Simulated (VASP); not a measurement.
# Li (I4/mmm) in VASP: single point with LDA

Aim: the single point of Li with LDA.

Everything below comes from runs of VASP 6.6.1. Logs are shortened: lines on timing, memory, paths and dates and some standing lists are left out, and cuts for length are marked.

## (1) The cell of the first run

It takes space group I4/mmm (No. 139, tetragonal). Conventional cell: a = 3.157 Å, b = 3.157 Å, c = 4.286 Å, α = 90.00°, β = 90.00°, γ = 90.00°. Li (site symmetry 4/mmm) has 12 Li at 3.09 to 3.16 Å within 4.1 Å.

## (2) Single point, LDA

File INCAR:

```
SYSTEM = Li
PREC = Accurate
ENCUT = 750
EDIFF = 1E-6
ISMEAR = -1
SIGMA = 0.15
LREAL = .False.
LASPH = .True.
NELM = 120
ALGO = Normal
ISIF = 2
LWAVE = .False.
LCHARG = .True.
LELF = .True.
LVHAR = .True.
NBANDS = 8
GGA_COMPAT = .False.
```

File KPOINTS:

```
Automatic mesh
0
Gamma
  12 12 12
  0 0 0
```

File POSCAR:

```
Li
1.0
    0.0000000000      2.2321681324      2.1428814071
    2.2321681324      0.0000000000      2.1428814071
    2.2321681324      2.2321681324      0.0000000000
Li
1
Direct
    0.0000000000      0.0000000000      0.0000000000
```

Potentials or basis: VASP PAW LDA potentials, release 64 (Li_sv).

Launch:

```console
$ cat potpaw_LDA.64/Li_sv/POTCAR > POTCAR
$ mpirun -np 1 vasp_std > vasp.out
```

OUTCAR:

```text
SYSTEM = Li
   PREC = Accurate
   ENCUT = 750
   EDIFF = 1E-6
   ISMEAR = -1
   LREAL = .False.
   LASPH = .True.
   NELM = 120
   ISIF = 2

 ion  position               nearest neighbor table
   1  0.000  0.000  0.000-

  LATTYP: Found a body centered tetragonal cell.
 ALAT       =     3.1567624463
 C/A-ratio  =     1.3576450199

  Lattice vectors:

 A1 = (   0.0000000000,  -2.2321681324,  -2.1428814071)
 A2 = (   0.0000000000,   2.2321681324,  -2.1428814071)
 A3 = (   2.2321681324,   0.0000000000,   2.1428814071)

Analysis of symmetry for initial positions (statically):
=====================================================================
 Subroutine PRICEL returns:
 Original cell was already a primitive cell.

 Routine SETGRP: Setting up the symmetry group for a
 body centered tetragonal supercell.

 Subroutine GETGRP returns: Found 16 space group operations
 (whereof 16 operations were pure point group operations)
 out of a pool of 16 trial point group operations.

The static configuration has the point symmetry D_4h.

Analysis of symmetry for dynamics (positions and initial velocities):
=====================================================================
 Subroutine PRICEL returns:
 Original cell was already a primitive cell.

 Routine SETGRP: Setting up the symmetry group for a
 body centered tetragonal supercell.

 Subroutine GETGRP returns: Found 16 space group operations
 (whereof 16 operations were pure point group operations)
 out of a pool of 16 trial point group operations.

The dynamic configuration has the point symmetry D_4h.

 Subroutine INISYM returns: Found 16 space group operations
 (whereof 16 operations are pure point group operations),
 and found     1 'primitive' translations

----------------------------------------------------------------------------------------

                                     Primitive cell

  volume of cell :      21.3541

  direct lattice vectors                    reciprocal lattice vectors
     0.000000000  2.232168132  2.142881407    -0.223997464  0.223997464  0.233330691
     2.232168132  0.000000000  2.142881407     0.223997464 -0.223997464  0.233330691
     2.232168132  2.232168132  0.000000000     0.223997464  0.223997464 -0.233330691

  length of vectors
     3.094271368  3.094271368  3.156762446     0.393437338  0.393437338  0.393437338

  position of ions in fractional coordinates (direct lattice)
     0.000000000  0.000000000  0.000000000

  ion indices of the primitive-cell ions
   primitive index   ion index
                 1           1

----------------------------------------------------------------------------------------

 KPOINTS: Automatic mesh

Automatic generation of k-mesh.
 Grid dimensions read from file:
 generate k-points for:   12   12   12

 Generating k-lattice:

  Cartesian coordinates                     Fractional coordinates (reciprocal lattice)
    -0.018666455  0.018666455  0.019444224     0.083333333  0.000000000  0.000000000
     0.018666455 -0.018666455  0.019444224     0.000000000  0.083333333  0.000000000
     0.018666455  0.018666455 -0.019444224    -0.000000000 -0.000000000  0.083333333

  Length of vectors
     0.032786445  0.032786445  0.032786445

  Shift w.r.t. Gamma in fractional coordinates (k-lattice)
     0.000000000  0.000000000  0.000000000

 Subroutine IBZKPT returns following result:
 ===========================================

 Found    163 irreducible k-points:

 Following reciprocal coordinates:
            Coordinates               Weight
  0.000000  0.000000  0.000000      1.000000
  0.083333  0.000000  0.000000      8.000000
  0.166667  0.000000  0.000000      8.000000
  0.250000  0.000000  0.000000      8.000000
  0.333333  0.000000  0.000000      8.000000
  0.416667  0.000000  0.000000      8.000000
[... 16 lines left out ...]
  0.500000  0.166667  0.000000      8.000000
 -0.416667  0.166667  0.000000      8.000000
 [... further k-points ...]
   k-points           NKPTS =    163   k-points in BZ     NKDIM =    163   number of bands    NBANDS=      8
   number of dos      NEDOS =    301   number of ions     NIONS =      1
   total plane-waves  NPLWV =  21952
   dimension x,y,z NGX =    28 NGY =   28 NGZ =   28
   dimension x,y,z NGXF=    56 NGYF=   56 NGZF=   56
   ions per type =               1
   NGX,Y,Z   is equivalent  to a cutoff of  15.04, 15.04, 14.75 a.u.
   NGXF,Y,Z  is equivalent  to a cutoff of  30.09, 30.09, 29.49 a.u.
 SYSTEM =  Li
   PREC   = accura    normal or accurate (medium, high low for compatibility)
   ISTART =      0    job   : 0-new  1-cont  2-samecut
   ICHARG =      2    charge: 1-file 2-atom 10-const
   ISPIN  =      1    spin polarized calculation?
   LNONCOLLINEAR =      F non collinear calculations
   LSORBIT =      F    spin-orbit coupling
   LASPH  =      T    aspherical Exc in radial PAW
   ENCUT  =  750.0 eV  55.12 Ry    7.42 a.u.   6.91  6.91  7.05*2*pi/ulx,y,z
   NELM   =    120;   NELMIN=  2; NELMDL= -5     # of ELM steps
   EDIFF  = 0.1E-05   stopping-criterion for ELM
   LREAL  =      F    real-space projection
   EDIFFG = 0.1E-04   stopping-criterion for IOM
   NSW    =      0    number of steps for IOM
   IBRION =     -1    ionic relax: 0-MD 1-quasi-New 2-CG
   NFREE  =      0    steps in history (QN), initial steepest desc. (CG)
   ISIF   =      2    stress and relaxation
   ISYM   =      2    0-nonsym 1-usesym 2-fastsym
   POTIM  = 0.5000    time-step for ionic-motion
   TEBEG  =    0.0;   TEEND  =   0.0 temperature during run
   PSTRESS=    0.0 pullay stress
   NELECT =       3.0000    total number of electrons
   NUPDOWN=      -1.0000    fix difference up-down
   EMIN   =  10.00;   EMAX   =-10.00  energy-range for DOS
   EFERMI =   0.00;   METHOD = LEGACY
   ISMEAR =    -1;   SIGMA  =   0.15  broadening in eV -4-tet -1-fermi 0-gaus
   EFERMI_NEDOS =   21; number of points for ismear=-14 and -15
   IALGO  =     38    algorithm
   IMIX   =      4    mixing-type and parameters
     AMIX     =   0.40;   BMIX     =  1.00
     AMIX_MAG =   1.60;   BMIX_MAG =  1.00
  volume/ion in A,a.u.               =      21.35       144.10
  Fermi-wavevector in a.u.,A,eV,Ry     =   0.851049  1.608250  9.854489  0.724285
  Thomas-Fermi vector in A             =   1.967122
   LORBIT       =      0    0 simple, 1 ext, 2 COOP (PROOUT), +10 PAW based schemes
   GGA     = CA    functional components
   LHFCALC =     F    Hartree Fock is set to
   AEXX    =    0.0000 exact exchange contribution
   IVDW    =     0    specifies the selected vdW correction
   LEPSILON=     F    determine dielectric tensor
   LRPA    =     F    only Hartree local field effects (RPA)
 non-spin polarized calculation
  energy-cutoff  :      750.00
  volume of cell :       21.35
 maximum number of plane-waves:      1010
   NGX = 13   NGY = 13   NGZ = 15

 number of electron       2.9999997 magnetization

 Free energy of the ion-electron system (eV)
  ---------------------------------------------------
  ext. energy  EPLUGINS =         0.00000000
  ---------------------------------------------------
  free energy    TOTEN  =        -2.05358507 eV

  energy without entropy =       -2.01843442  energy(sigma->0) =       -2.03600975

 E-fermi :   0.4348     XC(G=0):  -7.0134

 val. band max:        0.3804747457   @ k =   0.5000   0.3333   0.1667
 cond. band min:       0.4586379665   @ k =   0.5000   0.0000   0.0000
 fundamental gap:      0.0781632208
 Fermi energy:         0.4347722476

 k-point     1 :       0.0000    0.0000    0.0000
  band No.  band energies     occupation
      1     -45.2554      2.00000
      2      -2.9818      2.00000
      3      14.0254      0.00000
      4      14.0783      0.00000
      5      14.0783      0.00000
      6      18.0745      0.00000
      7      18.0745      0.00000
      8      18.2157      0.00000

 k-point     2 :       0.0833    0.0000    0.0000
  band No.  band energies     occupation
      1     -45.2544      2.00000
      2      -2.8618      2.00000
      3      12.8950      0.00000
      4      13.7945      0.00000
      5      13.8404      0.00000
      6      17.3433      0.00000
      7      18.5214      0.00000
      8      18.5883      0.00000

 k-point     3 :       0.1667    0.0000    0.0000
  band No.  band energies     occupation
      1     -45.2514      2.00000
      2      -2.5014      2.00000
      3      10.5393      0.00000
      4      13.2376      0.00000
      5      13.4308      0.00000
      6      17.4398      0.00000
      7      18.9454      0.00000
      8      19.2626      0.00000

 k-point     4 :       0.2500    0.0000    0.0000
  band No.  band energies     occupation
      1     -45.2473      2.00000
      2      -1.9034      2.00000
      3       8.1114      0.00000
      4      12.7280      0.00000
      5      13.0655      0.00000
      6      17.8325      0.00000
      7      18.0455      0.00000
      8      18.5976      0.00000

 k-point     5 :       0.3333    0.0000    0.0000
  band No.  band energies     occupation
      1     -45.2432      2.00000
      2      -1.0847      1.99992
      3       5.9165      0.00000
      4      12.3704      0.00000
      5      12.8318      0.00000
      6      17.0335      0.00000
      7      17.5898      0.00000
      8      17.9610      0.00000

 k-point     6 :       0.4167    0.0000    0.0000
  band No.  band energies     occupation
      1     -45.2402      2.00000
      2      -0.1321      1.95534
      3       4.1202      0.00000
      4      12.1731      0.00000
      5      12.7232      0.00000
      6      16.3604      0.00000
      7      17.0870      0.00000
      8      17.4653      0.00000

 k-point     7 :       0.5000    0.0000    0.0000
  band No.  band energies     occupation
      1     -45.2391      2.00000
      2       0.4586      0.92061
      3       3.2457      0.00000
      4      12.1123      0.00000
      5      12.6957      0.00000
      6      16.1263      0.00000
      7      16.8995      0.00000
      8      17.2638      0.00000

 k-point     8 :       0.0833    0.0833    0.0000
  band No.  band energies     occupation
      1     -45.2539      2.00000
      2      -2.8125      2.00000
      3      13.0574      0.00000
      4      13.0574      0.00000
      5      14.0105      0.00000
      6      16.1004      0.00000
      7      19.3576      0.00000
      8      19.3576      0.00000

 k-point     9 :       0.1667    0.0833    0.0000
  band No.  band energies     occupation
      1     -45.2514      2.00000
      2      -2.5223      2.00000
      3      11.2681      0.00000
      4      12.3066      0.00000
      5      13.9599      0.00000
      6      15.8754      0.00000
      7      19.3463      0.00000
      8      20.2187      0.00000

 k-point    10 :       0.2500    0.0833    0.0000
  band No.  band energies     occupation
      1     -45.2477      2.00000
      2      -1.9923      2.00000
      3       8.8695      0.00000
      4      11.7346      0.00000
      5      13.6432      0.00000
      6      16.2873      0.00000
      7      18.1737      0.00000
      8      19.7634      0.00000
[... 78 lines left out ...]
 k-point    18 :      -0.0833    0.0833    0.0000
  band No.  band energies     occupation
      1     -45.2527      2.00000
      2      -2.6700      2.00000
      3      12.0039      0.00000
      4      12.5501      0.00000
      5      14.0870      0.00000
      6      17.1429      0.00000
      7      18.4924      0.00000
      8      19.3984      0.00000

 k-point    19 :       0.1667    0.1667    0.0000
  band No.  band energies     occupation
      1     -45.2496      2.00000
      2      -2.3011      2.00000
      3      11.4308      0.00000
      4      11.4308      0.00000
      5      13.9544      0.00000
      6      14.0702      0.00000
      7      17.1563      0.00000
      8      21.6090      0.00000

 k-point    20 :       0.2500    0.1667    0.0000
  band No.  band energies     occupation
      1     -45.2464      2.00000
      2      -1.8381      2.00000
      3       9.7021      0.00000
      4      10.7692      0.00000
      5      13.6456      0.00000
      6      14.1570      0.00000
      7      15.7373      0.00000
      8      21.9009      0.00000

 k-point    21 :       0.3333    0.1667    0.0000
  band No.  band energies     occupation
      1     -45.2426      2.00000
      2      -1.1369      1.99994
      3       7.4610      0.00000
      4      10.3726      0.00000
      5      12.8792      0.00000
      6      13.9561      0.00000
      7      16.3764      0.00000
      8      20.9183      0.00000

 k-point    22 :       0.4167    0.1667    0.0000
  band No.  band energies     occupation
      1     -45.2393      2.00000
      2      -0.2230      1.97538
      3       5.4105      0.00000
      4      10.2577      0.00000
      5      11.7987      0.00000
      6      13.8404      0.00000
      7      17.9673      0.00000
      8      19.8659      0.00000

 k-point    23 :       0.5000    0.1667    0.0000
  band No.  band energies     occupation
      1     -45.2374      2.00000
      2       0.7506      0.21714
      3       3.8167      0.00000
      4      10.4267      0.00000
      5      10.8934      0.00000
      6      13.9341      0.00000
      7      19.0470      0.00000
      8      19.6763      0.00000

 k-point    24 :      -0.4167    0.1667    0.0000
  band No.  band energies     occupation
      1     -45.2373      2.00000
      2       0.8954      0.08865
      3       3.5950      0.00000
      4      10.2586      0.00000
      5      10.8706      0.00000
      6      14.2433      0.00000
      7      18.5246      0.00000
      8      20.6712      0.00000

 [... further k-points ...]

------------------------ aborting loop because EDIFF is reached ----------------------------------------

  FORCE on cell =-STRESS in cart. coord.  units (eV):
  Direction    XX          YY          ZZ          XY          YZ          ZX
  --------------------------------------------------------------------------------------
  -------------------------------------------------------------------------------------
  Total       -0.2117386     -0.2117386     -0.1986729      0.0000000      0.0000000      0.0000000
  in kB      -15.8865154    -15.8865154    -14.9062140      0.0000000      0.0000000      0.0000000
  external PRESSURE =     -15.5597482 kB  Pullay stress =       0.0000000 kB

 VOLUME and BASIS-vectors are now :
 -----------------------------------------------------------------------------
  energy-cutoff  :      750.00
  volume of cell :       21.35
      direct lattice vectors                 reciprocal lattice vectors
     0.000000000  2.232168132  2.142881407    -0.223997464  0.223997464  0.233330691
     2.232168132  0.000000000  2.142881407     0.223997464 -0.223997464  0.233330691
     2.232168132  2.232168132  0.000000000     0.223997464  0.223997464 -0.233330691

 POSITION                                       TOTAL-FORCE (eV/Angst)
 -----------------------------------------------------------------------------------
      0.00000      0.00000      0.00000         0.000000     -0.000000      0.000000
 -----------------------------------------------------------------------------------
    total drift:                               -0.000000     -0.000000     -0.000000

  FREE ENERGIE OF THE ION-ELECTRON SYSTEM (eV)
  ---------------------------------------------------
  free  energy   TOTEN  =        -2.0535850713 eV

  energy  without entropy=       -2.0184344250  energy(sigma->0) =       -2.03600975
```

Run time: 33 s. Hardware: 1 thread of Intel Xeon 8481C, shared host; peak memory 0.15 GiB.

Results:

| Property | Result |
| --- | --- |
| Free energy | -2.0536 eV |
| Pressure | -1.6 GPa |
| Band gap on the k mesh | zero (an odd number of electrons rules out a gap without spin polarisation) |

Levels at points of the mesh, in eV from the Fermi level:
| k point | band 1 | band 2 | band 3 | band 4 | band 5 | band 6 | band 7 |
| --- | --- | --- | --- | --- | --- | --- | --- |
| (0.00, 0.00, 0.00) | -45.69 | -3.42 | 13.59 | 13.64 | 13.64 | 17.64 | 17.64 |
| (0.50, 0.00, 0.00) | -45.67 | 0.02 | 2.81 | 11.68 | 12.26 | 15.69 | 16.46 |
| (0.50, 0.50, 0.00) | -45.67 | 1.83 | 4.95 | 7.69 | 7.69 | 10.01 | 14.33 |
| (0.50, 0.00, 0.50) | -45.67 | 1.32 | 4.41 | 8.15 | 8.35 | 10.57 | 14.82 |

The gap in the log of VASP goes by the Fermi energy; the results here count the filled bands.